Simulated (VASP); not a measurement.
# NiO2 (P-3m1) in VASP: a series of runs, part 2 of 2

VASP 6.6.1. Earlier steps stand in the parts before.

### 4 Single point, LDA

This run uses another cell than the first one, of the same volume but with other edges.

Contents of INCAR:

```
ALGO     = Normal         # electronic algorithm
EDIFF    = 1E-6           # SCF threshold, eV
ENCUT    = 700            # plane-wave cutoff, eV
GGA_COMPAT= F            
ISIF     = 2              # what is computed and relaxed
ISMEAR   = 0              # smearing method
LASPH    = T              # aspherical terms in the spheres
LCHARG   = T              # write CHGCAR
LELF     = T              # ELF
LREAL    = F              # projectors in reciprocal space
LVHAR    = T            
LWAVE    = F              # write WAVECAR
NBANDS   = 22             # bands
NELM     = 120            # most SCF steps
PREC     = Accurate       # precision mode
SIGMA    = 0.05           # smearing width, eV
```

Contents of KPOINTS:

```
k-points
0
Gamma
  12 12 6
```

Contents of POSCAR:

```
NiO2
1.0
    2.8940625823      0.0000000000      0.0000000000
   -1.4470312911      2.5063317164      0.0000000000
    0.0000000000      0.0000000000      3.8331858902
Ni O
1 2
Direct
    0.0000000000      0.0000000000      0.5000000000
    0.6666666667      0.3333333333      0.7305104846
    0.3333333333      0.6666666667      0.2694895154
```

Potentials or basis: VASP PAW LDA potentials, release 64 (Ni_sv_GW, O).

Run with:

```bash
cat potpaw_LDA.64/Ni_sv_GW/POTCAR potpaw_LDA.64/O/POTCAR > POTCAR
mpirun -np 1 vasp_std > vasp.out
```

OUTCAR:

```text
EDIFF = 1E-6
   ENCUT = 700
   ISIF = 2
   ISMEAR = 0
   LASPH = T
   LREAL = F
   NELM = 120
   PREC = Accurate

 ion  position               nearest neighbor table
   1  0.000  0.000  0.500-   2 1.89   3 1.89   3 1.89   2 1.89   2 1.89   3 1.89
   2  0.667  0.333  0.731-   1 1.89   1 1.89   1 1.89
   3  0.333  0.667  0.269-   1 1.89   1 1.89   1 1.89

  LATTYP: Found a hexagonal cell.
 ALAT       =     2.8940625823
 C/A-ratio  =     1.3245000000

  Lattice vectors:

 A1 = (   2.8940625823,   0.0000000000,   0.0000000000)
 A2 = (  -1.4470312911,   2.5063317164,   0.0000000000)
 A3 = (   0.0000000000,   0.0000000000,   3.8331858902)

Analysis of symmetry for initial positions (statically):
=====================================================================
 Subroutine PRICEL returns:
 Original cell was already a primitive cell.

 Routine SETGRP: Setting up the symmetry group for a
 hexagonal supercell.

 Subroutine GETGRP returns: Found 12 space group operations
 (whereof 12 operations were pure point group operations)
 out of a pool of 24 trial point group operations.

The static configuration has the point symmetry D_3d.

Analysis of symmetry for dynamics (positions and initial velocities):
=====================================================================
 Subroutine PRICEL returns:
 Original cell was already a primitive cell.

 Routine SETGRP: Setting up the symmetry group for a
 hexagonal supercell.

 Subroutine GETGRP returns: Found 12 space group operations
 (whereof 12 operations were pure point group operations)
 out of a pool of 24 trial point group operations.

The dynamic configuration has the point symmetry D_3d.

 Subroutine INISYM returns: Found 12 space group operations
 (whereof 12 operations are pure point group operations),
[... 112 lines left out ...]
   EFERMI =   0.00;   METHOD = LEGACY
   ISMEAR =     0;   SIGMA  =   0.05  broadening in eV -4-tet -1-fermi 0-gaus
   EFERMI_NEDOS =   21; number of points for ismear=-14 and -15
   IALGO  =     38    algorithm
   IMIX   =      4    mixing-type and parameters
     AMIX     =   0.40;   BMIX     =  1.00
     AMIX_MAG =   1.60;   BMIX_MAG =  1.00
  volume/ion in A,a.u.               =       9.27        62.54
  Fermi-wavevector in a.u.,A,eV,Ry     =   1.679113  3.173063 38.360522  2.819419
  Thomas-Fermi vector in A             =   2.763082
   LORBIT       =      0    0 simple, 1 ext, 2 COOP (PROOUT), +10 PAW based schemes
   GGA     = CA    functional components
   LHFCALC =     F    Hartree Fock is set to
   AEXX    =    0.0000 exact exchange contribution
   IVDW    =     0    specifies the selected vdW correction
   LEPSILON=     F    determine dielectric tensor
   LRPA    =     F    only Hartree local field effects (RPA)
 non-spin polarized calculation
 Gauss-broadening in eV      SIGMA  =   0.05
  energy-cutoff  :      700.00
  volume of cell :       27.80
 maximum number of plane-waves:      1185
 NGX is ok and might be reduce to    28

 number of electron      30.0000019 magnetization

 Free energy of the ion-electron system (eV)
  ---------------------------------------------------
  ext. energy  EPLUGINS =         0.00000000
  ---------------------------------------------------
  free energy    TOTEN  =       -20.94434233 eV

  energy without entropy =      -20.94434233  energy(sigma->0) =      -20.94434233

 E-fermi :   3.7074     XC(G=0): -12.6300

 val. band max:        3.4924791058   @ k =   0.0833   0.0833   0.5000
 cond. band min:       3.9092595806   @ k =   0.3333  -0.0000   0.3333
 fundamental gap:      0.4167804747
 Fermi energy:         3.7073659914

 k-point     1 :       0.0000    0.0000    0.0000
  band No.  band energies     occupation
      1     -99.7158      2.00000
      2     -60.8067      2.00000
      3     -60.8067      2.00000
      4     -60.3921      2.00000
      5     -16.2548      2.00000
      6     -12.9820      2.00000
[... 589 lines left out ...]
     21      20.8629      0.00000
     22      22.2258      0.00000

 [... further k-points ...]

------------------------ aborting loop because EDIFF is reached ----------------------------------------

  FORCE on cell =-STRESS in cart. coord.  units (eV):
  Direction    XX          YY          ZZ          XY          YZ          ZX
  --------------------------------------------------------------------------------------
  -------------------------------------------------------------------------------------
  Total       -3.5962991     -3.5962991     -0.4520184     -0.0000000     -0.0000000     -0.0000000
  in kB     -207.2335336   -207.2335336    -26.0471589     -0.0000000     -0.0000000     -0.0000000
  external PRESSURE =    -146.8380754 kB  Pullay stress =       0.0000000 kB

 VOLUME and BASIS-vectors are now :
 -----------------------------------------------------------------------------
  energy-cutoff  :      700.00
  volume of cell :       27.80
      direct lattice vectors                 reciprocal lattice vectors
     2.894062582  0.000000000  0.000000000     0.345535030  0.199494742  0.000000000
    -1.447031291  2.506331716  0.000000000     0.000000000  0.398989485  0.000000000
     0.000000000  0.000000000  3.833185890     0.000000000  0.000000000  0.260879600

 POSITION                                       TOTAL-FORCE (eV/Angst)
 -----------------------------------------------------------------------------------
      0.00000      0.00000      1.91659        -0.000000      0.000000      0.000000
      1.44703      0.83544      2.80018         0.000000     -0.000000     -0.402102
     -0.00000      1.67089      1.03300        -0.000000      0.000000      0.402102
 -----------------------------------------------------------------------------------
    total drift:                               -0.000000     -0.000000      0.000000

  FREE ENERGIE OF THE ION-ELECTRON SYSTEM (eV)
  ---------------------------------------------------
  free  energy   TOTEN  =       -20.9443423258 eV

  energy  without entropy=      -20.9443423257  energy(sigma->0) =      -20.94434233
```

OSZICAR:

```text
N       E                     dE             d eps       ncg     rms          rms(c)
DAV:   1     0.329104387444E+03    0.32910E+03   -0.22075E+04  7134   0.528E+03
DAV:   2    -0.146873581534E+02   -0.34379E+03   -0.32519E+03  7044   0.109E+03
DAV:   3    -0.351575916066E+02   -0.20470E+02   -0.20255E+02  7014   0.291E+02
DAV:   4    -0.356079111150E+02   -0.45032E+00   -0.44974E+00  6254   0.265E+01
DAV:   5    -0.356205438192E+02   -0.12633E-01   -0.12628E-01  5820   0.392E+00    0.300E+01
DAV:   6    -0.455949143906E+02   -0.99744E+01   -0.29120E+02  6456   0.767E+02    0.386E+01
DAV:   7    -0.209619587134E+02    0.24633E+02   -0.68141E+01  6934   0.661E+02    0.509E+00
DAV:   8    -0.209785634839E+02   -0.16605E-01   -0.32047E+00  6958   0.289E+01    0.249E+00
DAV:   9    -0.209492730836E+02    0.29290E-01   -0.59965E-02  6574   0.708E+00    0.105E+00
DAV:  10    -0.209466874635E+02    0.25856E-02   -0.46515E-02  7828   0.117E+01    0.482E-01
DAV:  11    -0.209458297799E+02    0.85768E-03   -0.30953E-02  7100   0.115E+01    0.398E-01
DAV:  12    -0.209444804939E+02    0.13493E-02   -0.10024E-02  6942   0.657E+00    0.114E-01
DAV:  13    -0.209443480499E+02    0.13244E-03   -0.82722E-04  7158   0.160E+00    0.195E-02
DAV:  14    -0.209443448609E+02    0.31890E-05   -0.25298E-05  6690   0.946E-02    0.157E-02
DAV:  15    -0.209443422982E+02    0.25627E-05   -0.95140E-06  3594   0.199E-01    0.107E-03
DAV:  16    -0.209443423258E+02   -0.27578E-07   -0.77014E-07  3478   0.150E-02
   1 F= -.20944342E+02 E0= -.20944342E+02  d E =-.217169E-10
```

stdout:

```text
POSCAR found type information on POSCAR NiO
 POSCAR found :  2 types and       3 ions
 scaLAPACK will be used
 LDA part: xc-table for (Slater(with rela. corr.)+CA(PZ))
 , standard interpolation
 POSCAR, INCAR and KPOINTS ok, starting setup
 FFT: planning ... GRIDC
 FFT: planning ... GRID_SOFT
 FFT: planning ... GRID
 WAVECAR not read
 entering main loop
```

Run time: 55 s. Hardware: 1 thread of Intel Xeon 6975P-C (Granite Rapids), shared host; peak memory 0.24 GiB.

Results:

| Quantity | Value |
| --- | --- |
| Free energy | -20.9443 eV |
| Pressure | -14.7 GPa |
| Largest force | 0.402 eV/Å |
| Band gap on the k mesh | 0.42 eV (least direct gap 0.76 eV) |

Forces in eV/Å, atoms in the order of the input:
```
Ni   0.000  0.000  0.000
O    0.000  0.000 -0.402
O    0.000  0.000  0.402
```

Stress tensor (GPa, compression positive):
```
-20.72   0.00   0.00
  0.00 -20.72   0.00
  0.00   0.00  -2.60
```

Caveat: the cell differs from its parent crystal (atoms shifted along a free coordinate, c/a of the conventional cell at fixed volume 1.3245); the stress differs along the axes, from -21 to -3 GPa; the run has no spin polarisation.

### 5 Single point, LDA (9.27 Å³/atom, c/a of the conventional cell at fixed volume 1.7203)

Contents of INCAR:

```
ALGO = Normal ; EDIFF = 1E-6
ENCUT = 700 ; GGA = CA
GGA_COMPAT = F ; ISIF = 2
ISMEAR = 0 ; LASPH = T
LCHARG = T ; LELF = T
LREAL = F ; LVHAR = T
LWAVE = F ; NBANDS = 22
NELM = 120 ; PREC = Accurate
SIGMA = 0.05
```

KPOINTS is that of step 4.

Contents of POSCAR:

```
NiO2
1.0
    2.6525108924      0.0000000000      0.0000000000
   -1.3262554462      2.2971418167      0.0000000000
    0.0000000000      0.0000000000      4.5631144882
Ni O
1 2
Direct
    0.0000000000      0.0000000000      0.5000000000
    0.6666666667      0.3333333333      0.7186230907
    0.3333333333      0.6666666667      0.2813769093
```

Run with:

```bash
cat potpaw_LDA.64/Ni_sv_GW/POTCAR potpaw_LDA.64/O/POTCAR > POTCAR
mpirun -np 1 vasp_std > vasp.out
```

Run time: 81 s. Hardware: 1 thread of Intel Xeon Platinum 8559C (Emerald Rapids), shared host; peak memory 0.23 GiB.

It converged, with:

- Free energy: -20.9289 eV
- Pressure: 9.4 GPa
- Largest force: 0.344 eV/Å
- Band gap on the k mesh: 0.96 eV (least direct gap 1.11 eV)

Forces in eV/Å, atoms in the order of the input:
```
Ni   0.000  0.000  0.000
O    0.000  0.000 -0.344
O    0.000  0.000  0.344
```

Stress tensor (GPa, compression positive):
```
16.92  0.00  0.00
 0.00 16.92  0.00
 0.00  0.00 -5.75
```

Levels at points of the mesh, in eV from the valence-band top:
| k point | band 12 | band 13 | band 14 | band 15 | band 16 | band 17 | band 18 | band 19 |
| --- | --- | --- | --- | --- | --- | --- | --- | --- |
| (0.00, 0.00, 0.00) | -1.00 | -1.00 | -0.98 | -0.75 | 2.32 | 2.32 | 8.42 | 11.68 |
| (0.50, 0.00, 0.00) | -2.70 | -1.91 | -1.75 | -0.94 | 1.86 | 2.27 | 12.59 | 14.33 |
| (0.00, 0.00, 0.50) | -2.41 | -1.05 | -1.05 | -0.20 | 2.38 | 2.38 | 10.49 | 10.82 |
| (0.50, 0.00, 0.50) | -2.03 | -1.93 | -1.75 | -1.04 | 1.90 | 2.15 | 11.73 | 13.53 |

Caveat: the cell differs from its parent crystal (c/a of the conventional cell at fixed volume 1.7203); the stress differs along the axes, from -6 to 17 GPa; the run has no spin polarisation. A k mesh can miss the band edges.

### 6 Single point, LDA

This run uses another cell than the first one, of the same volume but with other edges.

Contents of INCAR:

```
SYSTEM = NiO2
PREC = Accurate
ENCUT = 700
EDIFF = 1E-6
ISMEAR = 0
SIGMA = 0.05
LREAL = .False.
LASPH = .True.
NELM = 120
ALGO = Normal
ISIF = 2
LWAVE = .False.
LCHARG = .False.
GGA = CA
NBANDS = 22
GGA_COMPAT = .False.
```

Contents of KPOINTS:

```
Automatic mesh
0
Gamma
  12 12 6
  0 0 0
```

Contents of POSCAR:

```
NiO2
1.0
    2.8940625823      0.0000000000      0.0000000000
   -1.4470312911      2.5063317164      0.0000000000
    0.0000000000      0.0000000000      3.8331858902
Ni O
1 2
Direct
    0.0000000000      0.0000000000      0.5000000000
    0.6666666667      0.3333333333      0.7423978784
    0.3333333333      0.6666666667      0.2576021216
```

Potentials or basis: VASP PAW LDA potentials, release 64 (Ni_sv_GW, O).

Run with:

```bash
cat potpaw_LDA.64/Ni_sv_GW/POTCAR potpaw_LDA.64/O/POTCAR > POTCAR
mpirun -np 1 vasp_std > vasp.out
```

It took 2 min on 1 thread of AMD EPYC 7R43 (Zen 3), shared host; peak memory 0.21 GiB.

Results (log left out):

```yaml
Free_energy: -20.8726 eV
Pressure: -20.1 GPa
Largest_force: 1.162 eV/Å
Band_gap_on_the_k_mesh: 0.35 eV (least direct gap 0.71 eV)
```

Forces on the atoms (eV/Å):
```
Ni   0.000  0.000  0.000
O    0.000  0.000 -1.162
O    0.000  0.000  1.162
```

Stress tensor (GPa, compression positive):
```
-25.18   0.00   0.00
  0.00 -25.18   0.00
  0.00   0.00  -9.80
```

Levels at points of the mesh, in eV from the valence-band top:
| k point | band 11 | band 12 | band 13 | band 14 | band 15 | band 16 | band 17 | band 18 | band 19 | band 20 |
| --- | --- | --- | --- | --- | --- | --- | --- | --- | --- | --- |
| (0.00, 0.00, 0.00) | -2.14 | -1.33 | -1.33 | -0.58 | -0.06 | 1.58 | 1.58 | 7.26 | 10.17 | 18.03 |
| (0.50, 0.00, 0.00) | -3.40 | -2.91 | -1.85 | -1.78 | -1.18 | 0.99 | 1.85 | 11.79 | 12.20 | 15.12 |
| (0.00, 0.00, 0.50) | -2.17 | -2.17 | -1.63 | -1.63 | -0.19 | 1.86 | 1.86 | 9.68 | 9.77 | 18.08 |
| (0.50, 0.00, 0.50) | -2.82 | -1.86 | -1.75 | -1.31 | -1.09 | 1.08 | 1.41 | 10.82 | 12.27 | 14.81 |

Caveat: the cell differs from its parent crystal (atoms shifted along a free coordinate, c/a of the conventional cell at fixed volume 1.3245); the stress differs along the axes, from -25 to -10 GPa; the run has no spin polarisation; forces of over 1 eV/Å act on the atoms, so gaps and moduli don't describe the material at rest. Spin polarisation is off, so any magnetic state and its effect on volume and gap are missing.

### 7 Summary

| cell | gap on the mesh (eV) | pressure (GPa) | largest force (eV/Å) |
| --- | --- | --- | --- |
| a = 2.763, b = 2.763, c = 4.206 Å, angles 90.0, 90.0, 120.0°, 3 atoms, atomic positions A | 0.75 | 20.9 | 2.33 |
| a = 2.804, b = 2.804, c = 4.084 Å, angles 90.0, 90.0, 120.0°, 3 atoms, atomic positions B | 0.64 | -1.9 | 0.23 |
| a = 2.894, b = 2.894, c = 3.833 Å, angles 90.0, 90.0, 120.0°, 3 atoms, atomic positions C | 0.42 | -14.7 | 0.40 |
| a = 2.653, b = 2.653, c = 4.563 Å, angles 90.0, 90.0, 120.0°, 3 atoms, atomic positions B | 0.96 | 9.4 | 0.34 |
| a = 2.894, b = 2.894, c = 3.833 Å, angles 90.0, 90.0, 120.0°, 3 atoms, atomic positions D | 0.35 | -20.1 | 1.16 |

Alike in all rows: task single point; level LDA; potentials or basis VASP PAW LDA potentials, release 64 (Ni_sv_GW, O); no spin polarisation; k mesh 12 × 12 × 6; cutoff (eV) 700; smearing gaussian 0.05 eV.

Caveats: the run has no spin polarisation; forces of over 1 eV/Å act on the atoms, so gaps and moduli don't describe the material at rest (at least some runs); the cell stands under pressure (at least some runs); the stress differs along the axes, from -4 to 2 GPa (at least some runs); the stress differs along the axes, from -21 to -3 GPa (at least some runs); the stress differs along the axes, from -6 to 17 GPa (at least some runs); the stress differs along the axes, from -25 to -10 GPa (at least some runs).

Absolute energies hang on the potentials; compare differences alone.
